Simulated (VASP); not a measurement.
# BaO (Fm-3m) in VASP: further runs

BaO is run at these levels: LDA; tasks: single point, relaxation of cell and atoms.

All numbers are computed with VASP 6.6.1; they aren't measurements. Logs are shortened: lines on timing, memory, paths and dates and some standing lists are left out, and cuts for length are marked.

**1. The cell of the first run**

The structure is cubic, space group Fm-3m (No. 225). Conventional cell: a = 5.434 Å, b = 5.434 Å, c = 5.434 Å, α = 90.00°, β = 90.00°, γ = 90.00°. Ba (site symmetry m-3m) has 6 O at 2.72 Å within 3.6 Å. Within 3.6 Å of O (site symmetry m-3m) lie 6 Ba at 2.72 Å.

**2. Single point, LDA**

File INCAR:

```
SYSTEM = BaO
  PREC = Accurate
  ENCUT = 600
  EDIFF = 1E-6
  ISMEAR = 0
  SIGMA = 0.01
  LREAL = .FALSE.
  LASPH = .TRUE.
  NELM = 120
  ALGO = Normal
  ISIF = 2
  LWAVE = .FALSE.
  LCHARG = .FALSE.
  GGA = CA
  NBANDS = 15
  GGA_COMPAT = .FALSE.
```

File KPOINTS:

```
regular mesh
0
G
  6 6 6
  0 0 0
```

File POSCAR:

```
BaO
1.0
    0.0000000000      2.7167749242      2.7167749242
    2.7167749242      0.0000000000      2.7167749242
    2.7167749242      2.7167749242      0.0000000000
Ba O
1 1
Direct
    0.0000000000      0.0000000000      0.0000000000
    0.5000000000      0.5000000000      0.5000000000
```

Potentials or basis: VASP PAW LDA potentials, release 64 (Ba_sv, O).

Command:

```bash
$ cat potpaw_LDA.64/Ba_sv/POTCAR potpaw_LDA.64/O/POTCAR > POTCAR
$ mpirun -np 1 vasp_std > vasp.out
```

OUTCAR:

```text
SYSTEM = BaO
   PREC = Accurate
   ENCUT = 600
   EDIFF = 1E-6
   ISMEAR = 0
   LREAL = .FALSE.
   LASPH = .TRUE.
   NELM = 120
   ISIF = 2
   GGA = CA

 ion  position               nearest neighbor table
   1  0.000  0.000  0.000-   2 2.72   2 2.72   2 2.72   2 2.72   2 2.72   2 2.72
   2  0.500  0.500  0.500-   1 2.72   1 2.72   1 2.72   1 2.72   1 2.72   1 2.72

  LATTYP: Found a face centered cubic cell.
 ALAT       =     5.4335498484

  Lattice vectors:

 A1 = (   0.0000000000,   2.7167749242,   2.7167749242)
 A2 = (   2.7167749242,   0.0000000000,   2.7167749242)
 A3 = (   2.7167749242,   2.7167749242,   0.0000000000)

Analysis of symmetry for initial positions (statically):
=====================================================================
 Subroutine PRICEL returns:
 Original cell was already a primitive cell.

 Routine SETGRP: Setting up the symmetry group for a
 face centered cubic supercell.

 Subroutine GETGRP returns: Found 48 space group operations
 (whereof 48 operations were pure point group operations)
 out of a pool of 48 trial point group operations.

The static configuration has the point symmetry O_h .

Analysis of symmetry for dynamics (positions and initial velocities):
=====================================================================
 Subroutine PRICEL returns:
 Original cell was already a primitive cell.

 Routine SETGRP: Setting up the symmetry group for a
 face centered cubic supercell.

 Subroutine GETGRP returns: Found 48 space group operations
 (whereof 48 operations were pure point group operations)
 out of a pool of 48 trial point group operations.

The dynamic configuration has the point symmetry O_h .

 Subroutine INISYM returns: Found 48 space group operations
 (whereof 48 operations are pure point group operations),
 and found     1 'primitive' translations

----------------------------------------------------------------------------------------

                                     Primitive cell

  volume of cell :      40.1043

  direct lattice vectors                    reciprocal lattice vectors
     0.000000000  2.716774924  2.716774924    -0.184041746  0.184041746  0.184041746
     2.716774924  0.000000000  2.716774924     0.184041746 -0.184041746  0.184041746
     2.716774924  2.716774924  0.000000000     0.184041746  0.184041746 -0.184041746

  length of vectors
     3.842099944  3.842099944  3.842099944     0.318769654  0.318769654  0.318769654

  position of ions in fractional coordinates (direct lattice)
     0.000000000  0.000000000  0.000000000
     0.500000000  0.500000000  0.500000000

  ion indices of the primitive-cell ions
   primitive index   ion index
                 1           1
                 2           2

----------------------------------------------------------------------------------------

 KPOINTS: regular mesh

Automatic generation of k-mesh.
 Grid dimensions read from file:
 generate k-points for:    6    6    6

 Generating k-lattice:

  Cartesian coordinates                     Fractional coordinates (reciprocal lattice)
    -0.030673624  0.030673624  0.030673624     0.166666667  0.000000000  0.000000000
     0.030673624 -0.030673624  0.030673624     0.000000000  0.166666667  0.000000000
     0.030673624  0.030673624 -0.030673624     0.000000000  0.000000000  0.166666667

  Length of vectors
     0.053128276  0.053128276  0.053128276

  Shift w.r.t. Gamma in fractional coordinates (k-lattice)
     0.000000000  0.000000000  0.000000000

 Subroutine IBZKPT returns following result:
 ===========================================

 Found     16 irreducible k-points:

 Following reciprocal coordinates:
            Coordinates               Weight
  0.000000  0.000000  0.000000      1.000000
  0.166667  0.000000  0.000000      8.000000
  0.333333  0.000000  0.000000      8.000000
  0.500000  0.000000  0.000000      4.000000
  0.166667  0.166667  0.000000      6.000000
  0.333333  0.166667  0.000000     24.000000
[... 8 lines left out ...]
 -0.333333  0.333333  0.166667     24.000000
 -0.333333  0.500000  0.166667     12.000000
   k-points           NKPTS =     16   k-points in BZ     NKDIM =     16   number of bands    NBANDS=     15
   number of dos      NEDOS =    301   number of ions     NIONS =      2
   total plane-waves  NPLWV =  32768
   dimension x,y,z NGX =    32 NGY =   32 NGZ =   32
   dimension x,y,z NGXF=    64 NGYF=   64 NGZF=   64
   ions per type =               1   1
   NGX,Y,Z   is equivalent  to a cutoff of  13.85, 13.85, 13.85 a.u.
   NGXF,Y,Z  is equivalent  to a cutoff of  27.69, 27.69, 27.69 a.u.
 SYSTEM =  BaO
   PREC   = accura    normal or accurate (medium, high low for compatibility)
   ISTART =      0    job   : 0-new  1-cont  2-samecut
   ICHARG =      2    charge: 1-file 2-atom 10-const
   ISPIN  =      1    spin polarized calculation?
   LNONCOLLINEAR =      F non collinear calculations
   LSORBIT =      F    spin-orbit coupling
   LASPH  =      T    aspherical Exc in radial PAW
   ENCUT  =  600.0 eV  44.10 Ry    6.64 a.u.   7.67  7.67  7.67*2*pi/ulx,y,z
   NELM   =    120;   NELMIN=  2; NELMDL= -5     # of ELM steps
   EDIFF  = 0.1E-05   stopping-criterion for ELM
   LREAL  =      F    real-space projection
   EDIFFG = 0.1E-04   stopping-criterion for IOM
   NSW    =      0    number of steps for IOM
   IBRION =     -1    ionic relax: 0-MD 1-quasi-New 2-CG
   NFREE  =      0    steps in history (QN), initial steepest desc. (CG)
   ISIF   =      2    stress and relaxation
   ISYM   =      2    0-nonsym 1-usesym 2-fastsym
   POTIM  = 0.5000    time-step for ionic-motion
   TEBEG  =    0.0;   TEEND  =   0.0 temperature during run
   PSTRESS=    0.0 pullay stress
   NELECT =      16.0000    total number of electrons
   NUPDOWN=      -1.0000    fix difference up-down
   EMIN   =  10.00;   EMAX   =-10.00  energy-range for DOS
   EFERMI =   0.00;   METHOD = LEGACY
   ISMEAR =     0;   SIGMA  =   0.01  broadening in eV -4-tet -1-fermi 0-gaus
   EFERMI_NEDOS =   21; number of points for ismear=-14 and -15
   IALGO  =     38    algorithm
   IMIX   =      4    mixing-type and parameters
     AMIX     =   0.40;   BMIX     =  1.00
     AMIX_MAG =   1.60;   BMIX_MAG =  1.00
  volume/ion in A,a.u.               =      20.05       135.32
  Fermi-wavevector in a.u.,A,eV,Ry     =   1.205178  2.277456 19.761834  1.452454
  Thomas-Fermi vector in A             =   2.340882
   LORBIT       =      0    0 simple, 1 ext, 2 COOP (PROOUT), +10 PAW based schemes
   GGA     = CA    functional components
   LHFCALC =     F    Hartree Fock is set to
   AEXX    =    0.0000 exact exchange contribution
   IVDW    =     0    specifies the selected vdW correction
   LEPSILON=     F    determine dielectric tensor
   LRPA    =     F    only Hartree local field effects (RPA)
 non-spin polarized calculation
 Gauss-broadening in eV      SIGMA  =   0.01
  energy-cutoff  :      600.00
  volume of cell :       40.10
 maximum number of plane-waves:      1363
 NGX is ok and might be reduce to    32

 number of electron      15.9999998 magnetization

 Free energy of the ion-electron system (eV)
  ---------------------------------------------------
  ext. energy  EPLUGINS =         0.00000000
  ---------------------------------------------------
  free energy    TOTEN  =       -13.10465333 eV

  energy without entropy =      -13.10465333  energy(sigma->0) =      -13.10465333

 E-fermi :   2.0570     XC(G=0): -10.3326

 val. band max:        1.9713055580   @ k =   0.5000   0.5000   0.0000
 cond. band min:       3.5674198270   @ k =   0.5000   0.5000   0.0000
 fundamental gap:      1.5961142689
 Fermi energy:         2.0570383593

 k-point     1 :       0.0000    0.0000    0.0000
  band No.  band energies     occupation
      1     -23.8213      2.00000
      2     -12.9083      2.00000
      3      -8.2071      2.00000
      4      -8.2071      2.00000
      5      -8.2071      2.00000
      6       1.4417      2.00000
      7       1.4417      2.00000
      8       1.4417      2.00000
      9       5.5315      0.00000
     10       6.5131      0.00000
     11       6.5131      0.00000
     12       6.5131      0.00000
     13       8.9784      0.00000
     14       8.9784      0.00000
     15      11.6567      0.00000

 k-point     2 :       0.1667    0.0000    0.0000
  band No.  band energies     occupation
      1     -23.7404      2.00000
      2     -13.1476      2.00000
      3      -8.2622      2.00000
      4      -8.2427      2.00000
      5      -8.2427      2.00000
      6       0.8540      2.00000
      7       1.0648      2.00000
      8       1.0648      2.00000
      9       6.2416      0.00000
     10       6.7599      0.00000
     11       7.0624      0.00000
     12       7.0624      0.00000
     13       9.7364      0.00000
     14       9.7364      0.00000
     15      13.4074      0.00000

 k-point     3 :       0.3333    0.0000    0.0000
  band No.  band energies     occupation
      1     -23.5707      2.00000
      2     -13.6254      2.00000
      3      -8.3600      2.00000
      4      -8.3108      2.00000
      5      -8.3108      2.00000
      6      -0.0045      2.00000
      7       0.4371      2.00000
      8       0.4371      2.00000
      9       6.4762      0.00000
     10       8.3992      0.00000
     11       8.3992      0.00000
     12       9.0208      0.00000
     13      11.4112      0.00000
     14      11.4112      0.00000
     15      16.0268      0.00000

 k-point     4 :       0.5000    0.0000    0.0000
  band No.  band energies     occupation
      1     -23.4815      2.00000
      2     -13.8644      2.00000
      3      -8.4034      2.00000
      4      -8.3434      2.00000
      5      -8.3434      2.00000
      6      -0.3599      2.00000
      7       0.1662      2.00000
      8       0.1662      2.00000
      9       6.8328      0.00000
     10       9.2500      0.00000
     11       9.2500      0.00000
     12      10.2225      0.00000
     13      12.9433      0.00000
     14      12.9433      0.00000
     15      15.4541      0.00000
[... 163 lines left out ...]
 k-point    14 :       0.5000    0.3333    0.1667
  band No.  band energies     occupation
      1     -23.4663      2.00000
      2     -13.5122      2.00000
      3      -9.0404      2.00000
      4      -8.9735      2.00000
      5      -8.3609      2.00000
      6       0.4702      2.00000
      7       0.7483      2.00000
      8       1.5176      2.00000
      9       5.3806      0.00000
     10       8.1041      0.00000
     11       9.3168      0.00000
     12       9.9905      0.00000
     13      11.5319      0.00000
     14      13.3998      0.00000
     15      15.0292      0.00000

 k-point    15 :      -0.3333    0.3333    0.1667
  band No.  band energies     occupation
      1     -23.4095      2.00000
      2     -13.5430      2.00000
      3      -9.2573      2.00000
      4      -9.2317      2.00000
      5      -8.2853      2.00000
      6       0.2455      2.00000
      7       1.2947      2.00000
      8       1.3068      2.00000
      9       6.5897      0.00000
     10       6.8452      0.00000
     11       9.5944      0.00000
     12      10.7512      0.00000
     13      12.2539      0.00000
     14      14.0947      0.00000
     15      14.7482      0.00000

 k-point    16 :      -0.3333    0.5000    0.1667
  band No.  band energies     occupation
      1     -23.3870      2.00000
      2     -13.3552      2.00000
      3      -9.7756      2.00000
      4      -9.2333      2.00000
      5      -8.4284      2.00000
      6       0.6672      2.00000
      7       1.6475      2.00000
      8       1.8261      2.00000
      9       4.9803      0.00000
     10       8.1429      0.00000
     11       8.8672      0.00000
     12      11.8317      0.00000
     13      12.1405      0.00000
     14      14.3436      0.00000
     15      14.6481      0.00000

------------------------ aborting loop because EDIFF is reached ----------------------------------------

  FORCE on cell =-STRESS in cart. coord.  units (eV):
  Direction    XX          YY          ZZ          XY          YZ          ZX
  --------------------------------------------------------------------------------------
  -------------------------------------------------------------------------------------
  Total        0.5550619      0.5550619      0.5550619      0.0000000     -0.0000000      0.0000000
  in kB       22.1748659     22.1748659     22.1748659      0.0000000     -0.0000000      0.0000000
  external PRESSURE =      22.1748659 kB  Pullay stress =       0.0000000 kB

 VOLUME and BASIS-vectors are now :
 -----------------------------------------------------------------------------
  energy-cutoff  :      600.00
  volume of cell :       40.10
      direct lattice vectors                 reciprocal lattice vectors
     0.000000000  2.716774924  2.716774924    -0.184041746  0.184041746  0.184041746
     2.716774924  0.000000000  2.716774924     0.184041746 -0.184041746  0.184041746
     2.716774924  2.716774924  0.000000000     0.184041746  0.184041746 -0.184041746

 POSITION                                       TOTAL-FORCE (eV/Angst)
 -----------------------------------------------------------------------------------
      0.00000      0.00000      0.00000        -0.000000     -0.000000     -0.000000
      2.71677      2.71677      2.71677         0.000000      0.000000      0.000000
 -----------------------------------------------------------------------------------
    total drift:                                0.000000     -0.000000      0.000000

  FREE ENERGIE OF THE ION-ELECTRON SYSTEM (eV)
  ---------------------------------------------------
  free  energy   TOTEN  =       -13.1046533338 eV

  energy  without entropy=      -13.1046533338  energy(sigma->0) =      -13.10465333
```

Wall time 12 s (1 thread of AMD EPYC 7R43 (Zen 3), shared host); peak memory 0.12 GiB.

Results:

- Free energy: -13.1047 eV
- Pressure: 2.2 GPa
- Band gap on the k mesh: 1.60 eV

Caveat: spin-orbit coupling is left out, which moves the levels of the heavy elements. LDA gaps usually lie below the measured ones, often by a third to a half.

**3. Relaxation of cell and atoms, LDA**

This run uses another cell than the first one, of 20.80 Å³/atom.

File INCAR:

```
SYSTEM = BaO
ALGO = Normal
EDIFF = 1E-7
EDIFFG = -0.02
ENCUT = 600
GGA_COMPAT = .False.
IBRION = 2
ISIF = 3
ISMEAR = 0
LASPH = .True.
LCHARG = .False.
LREAL = .False.
LWAVE = .False.
NELM = 120
NELMIN = 4
NSW = 80
PREC = Accurate
SIGMA = 0.01
```

File KPOINTS:

```
k-points
0
Gamma
  6 6 6
  0 0 0
```

File POSCAR:

```
BaO
1.0
    0.0000000000      2.7500000000      2.7500000000
    2.7500000000      0.0000000000      2.7500000000
    2.7500000000      2.7500000000      0.0000000000
Ba O
1 1
Direct
    0.0000000000      0.0000000000      0.0000000000
    0.5000000000      0.5000000000      0.5000000000
```

Potentials or basis: VASP PAW LDA potentials, release 64 (Ba_sv, O).

Command:

```bash
$ cat potpaw_LDA.64/Ba_sv/POTCAR potpaw_LDA.64/O/POTCAR > POTCAR
$ mpirun -np 1 vasp_std > vasp.out
```

Run time: 24 s. Hardware: 1 thread of AMD EPYC 7R43 (Zen 3), shared host; peak memory 0.13 GiB.

The run converged. Its results:

```
Free energy                           : -13.1130 eV
Relaxed volume                        : 20.55 Å³/atom
Relaxed cell                          : a = 3.874 Å, b = 3.874 Å, c = 3.874 Å, α = 60.00°, β = 60.00°, γ = 60.00°
Space group after relaxing (to 0.1 Å) : Fm-3m (No. 225)
Energy gained by relaxing             : 0.8 meV/atom
Ionic steps                           : 3
Pressure after relaxing               : 0.0 GPa
Band gap on the k mesh                : 1.70 eV
```

Step by step:
```csv
step,energy change (eV),largest force (eV/Å),pressure (GPa),volume (Å³)
1,0.0000,0.0000,-0.98,41.59
2,-0.0010,0.0000,0.57,40.83
3,-0.0015,0.0000,0.00,41.10
```

Final structure:
```
CELL_PARAMETERS angstrom
0.00000 2.73912 2.73912
2.73912 0.00000 2.73912
2.73912 2.73912 0.00000
ATOMIC_POSITIONS crystal
Ba 0.00000 0.00000 0.00000
O 0.50000 0.50000 0.50000
```

Levels at points of the mesh, in eV from the valence-band top:
```tsv
k point	band 4	band 5	band 6	band 7	band 8	band 9	band 10	band 11	band 12
(0.00, 0.00, 0.00)	-10.21	-10.21	-0.46	-0.46	-0.46	3.46	4.57	4.57	4.57
(0.50, 0.00, 0.00)	-10.34	-10.34	-2.22	-1.68	-1.68	4.85	7.22	7.22	8.13
(0.50, 0.50, 0.00)	-10.88	-10.88	-0.22	-0.22	0.00	1.70	6.07	9.06	9.36
```

Caveat: spin-orbit coupling is left out, which moves the levels of the heavy elements.
